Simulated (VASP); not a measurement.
# PtSe2 in VASP: single point with r2SCAN

Aim: the single point of PtSe2 with r2SCAN.

All numbers are computed with VASP 6.6.1; they aren't measurements. Logs are shortened: lines on timing, memory, paths and dates and some standing lists are left out, and cuts for length are marked.

## Step 1: The cell of the first run

The cell holds a slab with vacuum, 3 atoms: a = 3.703 Å, b = 3.687 Å, c = 30.062 Å, α = 90.00°, β = 90.00°, γ = 119.57°.

## Step 2: Single point, r2SCAN (shear xy strain +1.0%)

Contents of POSCAR:

```
PtSe2
1.0
    3.7027862415      0.0185139312      0.0000000000
   -1.8353595860      3.1974499843      0.0000000000
    0.0000000000      0.0000000000     30.0620632936
Pt Se
1 2
Direct
    0.0000000000      0.0000000000      0.2993806484
    0.3351438058      0.6666548369      0.3432368256
    0.6648561942      0.3333451631      0.2555244711
```

Contents of INCAR.step1:

```
SYSTEM = PtSe2
  PREC = Accurate
  ENCUT = 520
  ISMEAR = 0
  SIGMA = 0.01
  LREAL = .FALSE.
  LASPH = .TRUE.
  NELM = 100
  LDIPOL = .TRUE.
  IDIPOL = 3
  DIPOL = 0.5 0.5 0.299
  NBANDS = 18
  GGA = PE
  ALGO = Normal
  EDIFF = 1E-4
  LWAVE = .TRUE.
  LCHARG = .FALSE.
```

Contents of INCAR.step2:

```
SYSTEM = PtSe2
  PREC = Accurate
  ENCUT = 520
  EDIFF = 1E-6
  ISMEAR = 0
  SIGMA = 0.01
  LREAL = .FALSE.
  LASPH = .TRUE.
  NELM = 100
  ALGO = Normal
  ISIF = 2
  LWAVE = .FALSE.
  LCHARG = .FALSE.
  LDIPOL = .TRUE.
  IDIPOL = 3
  DIPOL = 0.5 0.5 0.299
  METAGGA = R2SCAN
  LMIXTAU = .TRUE.
  NBANDS = 18
  ISTART = 1
```

Contents of KPOINTS:

```
Automatic mesh
0
G
  12 12 1
  0 0 0
```

Potentials or basis: VASP PAW PBE potentials, release 64 (Pt, Se).

Command:

```sh
> cat potpaw_PBE.64/Pt/POTCAR potpaw_PBE.64/Se/POTCAR > POTCAR
> cp INCAR.step1 INCAR
> mpirun -np 1 vasp_std > vasp.out
> cp INCAR.step2 INCAR
> mpirun -np 1 vasp_std > vasp.out
```

OUTCAR:

```text
SYSTEM = PtSe2
   PREC = Accurate
   ENCUT = 520
   EDIFF = 1E-6
   ISMEAR = 0
   LREAL = .FALSE.
   LASPH = .TRUE.
   NELM = 100
   ISIF = 2
   METAGGA = R2SCAN
   ISTART = 1

 ion  position               nearest neighbor table
   1  0.000  0.000  0.299-   2 2.51   3 2.51   2 2.51   3 2.51   2 2.51   3 2.51
   2  0.335  0.667  0.343-   1 2.51   1 2.51   1 2.51
   3  0.665  0.333  0.256-   1 2.51   1 2.51   1 2.51

  Warning from LATTYP: Monoclinic adjustment (A1->A3, A2->A1, A3->A2)!
  LATTYP: Found a simple monoclinic cell.
 ALAT       =     3.6867643282
 B/A-ratio  =     8.1540507114
 C/A-ratio  =     1.0043583469
 COS(beta)  =    -0.4934813925

  Lattice vectors:

 A1 = (  -1.8353595860,   3.1974499843,   0.0000000000)
 A2 = (   0.0000000000,   0.0000000000,  30.0620632936)
 A3 = (   3.7027862415,   0.0185139312,   0.0000000000)

Analysis of symmetry for initial positions (statically):
=====================================================================
 Subroutine PRICEL returns:
 Original cell was already a primitive cell.

 Routine SETGRP: Setting up the symmetry group for a
 simple monoclinic supercell.

 Subroutine GETGRP returns: Found  2 space group operations
 (whereof  1 operations were pure point group operations)
 out of a pool of  4 trial point group operations.

The static configuration has the point symmetry C_1 .
 The point group associated with its full space group is S_2 .

Analysis of symmetry for dynamics (positions and initial velocities):
=====================================================================
 Subroutine PRICEL returns:
 Original cell was already a primitive cell.

 Routine SETGRP: Setting up the symmetry group for a
 simple monoclinic supercell.

 Subroutine GETGRP returns: Found  2 space group operations
 (whereof  1 operations were pure point group operations)
 out of a pool of  4 trial point group operations.

The dynamic configuration has the point symmetry C_1 .
 The point group associated with its full space group is S_2 .

 Subroutine INISYM returns: Found  2 space group operations
 (whereof  1 operations are pure point group operations),
 and found     1 'primitive' translations

----------------------------------------------------------------------------------------

                                     Primitive cell

  volume of cell :     356.9405

  direct lattice vectors                    reciprocal lattice vectors
     3.702786242  0.018513931  0.000000000     0.269294016  0.154576727  0.000000000
    -1.835359586  3.197449984  0.000000000    -0.001559271  0.311854191  0.000000000
     0.000000000  0.000000000 30.062063294     0.000000000  0.000000000  0.033264516

  length of vectors
     3.702832526  3.686764328 30.062063294     0.310504801  0.311858089  0.033264516

  position of ions in fractional coordinates (direct lattice)
     0.000000000  0.000000000  0.299380648
     0.335143806  0.666654837  0.343236826
     0.664856194  0.333345163  0.255524471

  ion indices of the primitive-cell ions
   primitive index   ion index
                 1           1
                 2           2
                 3           3

----------------------------------------------------------------------------------------

 KPOINTS: Automatic mesh

Automatic generation of k-mesh.
 Grid dimensions read from file:
 generate k-points for:   12   12    1

 Generating k-lattice:

  Cartesian coordinates                     Fractional coordinates (reciprocal lattice)
     0.022441168  0.012881394  0.000000000     0.083333333  0.000000000  0.000000000
    -0.000129939  0.025987849  0.000000000    -0.000000000  0.083333333  0.000000000
     0.000000000  0.000000000  0.033264516     0.000000000  0.000000000  1.000000000

  Length of vectors
     0.025875400  0.025988174  0.033264516

  Shift w.r.t. Gamma in fractional coordinates (k-lattice)
     0.000000000  0.000000000  0.000000000

 Subroutine IBZKPT returns following result:
 ===========================================

 Found     74 irreducible k-points:

 Following reciprocal coordinates:
            Coordinates               Weight
  0.000000  0.000000  0.000000      1.000000
  0.083333  0.000000  0.000000      2.000000
  0.166667  0.000000  0.000000      2.000000
  0.250000  0.000000  0.000000      2.000000
  0.333333  0.000000  0.000000      2.000000
  0.416667  0.000000  0.000000      2.000000
[... 16 lines left out ...]
  0.250000  0.166667  0.000000      2.000000
  0.333333  0.166667  0.000000      2.000000
 [... further k-points ...]
   k-points           NKPTS =     74   k-points in BZ     NKDIM =     74   number of bands    NBANDS=     18
   number of dos      NEDOS =    301   number of ions     NIONS =      3
   total plane-waves  NPLWV = 175616
   dimension x,y,z NGX =    28 NGY =   28 NGZ =  224
   dimension x,y,z NGXF=    56 NGYF=   56 NGZF=  448
   ions per type =               1   2
   NGX,Y,Z   is equivalent  to a cutoff of  12.57, 12.63, 12.39 a.u.
   NGXF,Y,Z  is equivalent  to a cutoff of  25.14, 25.25, 24.77 a.u.
 SYSTEM =  PtSe2
   PREC   = accura    normal or accurate (medium, high low for compatibility)
   ISTART =      1    job   : 0-new  1-cont  2-samecut
   ICHARG =      0    charge: 1-file 2-atom 10-const
   ISPIN  =      1    spin polarized calculation?
   LNONCOLLINEAR =      F non collinear calculations
   LSORBIT =      F    spin-orbit coupling
   LASPH  =      T    aspherical Exc in radial PAW
   ENCUT  =  520.0 eV  38.22 Ry    6.18 a.u.   6.88  6.85 55.90*2*pi/ulx,y,z
   NELM   =    100;   NELMIN=  2; NELMDL=  0     # of ELM steps
   EDIFF  = 0.1E-05   stopping-criterion for ELM
   LREAL  =      F    real-space projection
[... 7 lines left out ...]
   TEBEG  =    0.0;   TEEND  =   0.0 temperature during run
   PSTRESS=    0.0 pullay stress
   NELECT =      22.0000    total number of electrons
   NUPDOWN=      -1.0000    fix difference up-down
   EMIN   =  10.00;   EMAX   =-10.00  energy-range for DOS
   EFERMI =   0.00;   METHOD = LEGACY
   ISMEAR =     0;   SIGMA  =   0.01  broadening in eV -4-tet -1-fermi 0-gaus
   EFERMI_NEDOS =   21; number of points for ismear=-14 and -15
   IALGO  =     38    algorithm
   IMIX   =      4    mixing-type and parameters
     AMIX     =   0.40;   BMIX     =  1.00
     AMIX_MAG =   1.60;   BMIX_MAG =  1.00
  volume/ion in A,a.u.               =     118.98       802.92
  Fermi-wavevector in a.u.,A,eV,Ry     =   0.646672  1.222032  5.689741  0.418184
  Thomas-Fermi vector in A             =   1.714730
   LORBIT       =      0    0 simple, 1 ext, 2 COOP (PROOUT), +10 PAW based schemes
   METAGGA = R2SCAN    functional components
   LHFCALC =     F    Hartree Fock is set to
   AEXX    =    0.0000 exact exchange contribution
   IVDW    =     0    specifies the selected vdW correction
   LEPSILON=     F    determine dielectric tensor
   LRPA    =     F    only Hartree local field effects (RPA)
 non-spin polarized calculation
 Gauss-broadening in eV      SIGMA  =   0.01
  energy-cutoff  :      520.00
  volume of cell :      356.94
 maximum number of plane-waves:      9666
   NGX = 13   NGY = 13   NGZ =111

 number of electron      22.0000001 magnetization

 dipolmoment           0.000000      0.000000      0.000007 electrons x Angstroem

 Free energy of the ion-electron system (eV)
  ---------------------------------------------------
  ext. energy  EPLUGINS =         0.00000000
  ---------------------------------------------------
  free energy    TOTEN  =       -81.44193781 eV

  energy without entropy =      -81.44193781  energy(sigma->0) =      -81.44193781

 E-fermi :  -3.9683     XC(G=0):  -2.2591

 val. band max:       -4.0390279266   @ k =   0.0000   0.0000   0.0000
 cond. band min:      -2.4787040009   @ k =   0.2500   0.0000   0.0000
 fundamental gap:      1.5603239257
 Fermi energy:        -3.9683472262

 k-point     1 :       0.0000    0.0000    0.0000
  band No.  band energies     occupation
      1     -18.6687      2.00000
      2     -16.7882      2.00000
      3      -9.4191      2.00000
      4      -9.3943      2.00000
      5      -9.3647      2.00000
      6      -7.1235      2.00000
[... 10 lines left out ...]
     17       2.0721      0.00000
     18       2.4471      0.00000

 k-point     2 :       0.0833    0.0000    0.0000
  band No.  band energies     occupation
      1     -18.5903      2.00000
      2     -16.7936      2.00000
      3      -9.4069      2.00000
      4      -9.3400      2.00000
      5      -9.3181      2.00000
      6      -7.2245      2.00000
[... 10 lines left out ...]
     17       2.4019      0.00000
     18       2.5842      0.00000

 k-point     3 :       0.1667    0.0000    0.0000
  band No.  band energies     occupation
      1     -18.3647      2.00000
      2     -16.8098      2.00000
      3      -9.4214      2.00000
      4      -9.1910      2.00000
      5      -9.1166      2.00000
      6      -7.5997      2.00000
[... 10 lines left out ...]
     17       2.7648      0.00000
     18       2.7878      0.00000

 k-point     4 :       0.2500    0.0000    0.0000
  band No.  band energies     occupation
      1     -18.0244      2.00000
      2     -16.8356      2.00000
      3      -9.4202      2.00000
      4      -9.0372      2.00000
      5      -8.8500      2.00000
      6      -8.1745      2.00000
[... 375 lines left out ...]
      4      -9.1447      2.00000
      5      -8.7569      2.00000
      6      -7.9772      2.00000
[... 10 lines left out ...]
     17       3.2399      0.00000
     18       3.4809      0.00000

 k-point    23 :       0.2500    0.1667    0.0000
  band No.  band energies     occupation
      1     -17.4834      2.00000
      2     -16.8720      2.00000
      3      -9.5104      2.00000
      4      -9.1436      2.00000
      5      -8.6087      2.00000
      6      -8.0219      2.00000
[... 10 lines left out ...]
     17       3.9384      0.00000
     18       4.0795      0.00000

 k-point    24 :       0.3333    0.1667    0.0000
  band No.  band energies     occupation
      1     -17.1786      2.00000
      2     -16.8999      2.00000
      3      -9.9511      2.00000
      4      -9.0829      2.00000
      5      -8.4253      2.00000
      6      -7.8322      2.00000
[... 10 lines left out ...]
     17       4.7262      0.00000
     18       4.8519      0.00000

 [... further k-points ...]

------------------------ aborting loop because EDIFF is reached ----------------------------------------

 vacuum level on the upper side and lower side of the slab       (xc-potential included)        -0.002        -0.001

  FORCE on cell =-STRESS in cart. coord.  units (eV):
  Direction    XX          YY          ZZ          XY          YZ          ZX
  --------------------------------------------------------------------------------------
  -------------------------------------------------------------------------------------
  Total        0.0285112      0.0290154      0.0110046     -0.2196635     -0.0000727      0.0008788
  in kB        0.1279767      0.1302395      0.0493959     -0.9859902     -0.0003261      0.0039447
  external PRESSURE =       0.1025374 kB  Pullay stress =       0.0000000 kB

 VOLUME and BASIS-vectors are now :
 -----------------------------------------------------------------------------
  energy-cutoff  :      520.00
  volume of cell :      356.94
      direct lattice vectors                 reciprocal lattice vectors
     3.702786242  0.018513931  0.000000000     0.269294016  0.154576727  0.000000000
    -1.835359586  3.197449984  0.000000000    -0.001559271  0.311854191  0.000000000
     0.000000000  0.000000000 30.062063294     0.000000000  0.000000000  0.033264516

 POSITION                                       TOTAL-FORCE (eV/Angst)
 -----------------------------------------------------------------------------------
      0.00000      0.00000      9.00000        -0.000000      0.000000      0.000000
      0.01741      2.13780     10.31841         0.000299      0.000023      0.008997
      1.85001      1.07816      7.68159        -0.000299     -0.000023     -0.008997
 -----------------------------------------------------------------------------------
    total drift:                               -0.000002      0.000000      0.000105

  FREE ENERGIE OF THE ION-ELECTRON SYSTEM (eV)
  ---------------------------------------------------
  free  energy   TOTEN  =       -81.4419378065 eV

  energy  without entropy=      -81.4419378065  energy(sigma->0) =      -81.44193781

 vacuum level on the upper side and lower side of the slab         1.880         1.880
```

It took 14 min on 1 thread of Intel Xeon 6975P-C (Granite Rapids), shared host; peak memory 0.81 GiB.

What came out:

```
Free energy            : -81.4419 eV
Largest force          : 0.009 eV/Å
Band gap on the k mesh : 1.56 eV (least direct gap 1.87 eV)
```

Forces on the atoms (eV/Å):
```
Pt   0.000  0.000  0.000
Se   0.000  0.000  0.009
Se   0.000  0.000 -0.009
```

Caveat: the cell differs from its parent crystal (shear xy strain +1.0%); the PAW data sets were made with another functional, which shifts forces and pressure a little; spin-orbit coupling is left out, which moves the levels of the heavy elements.
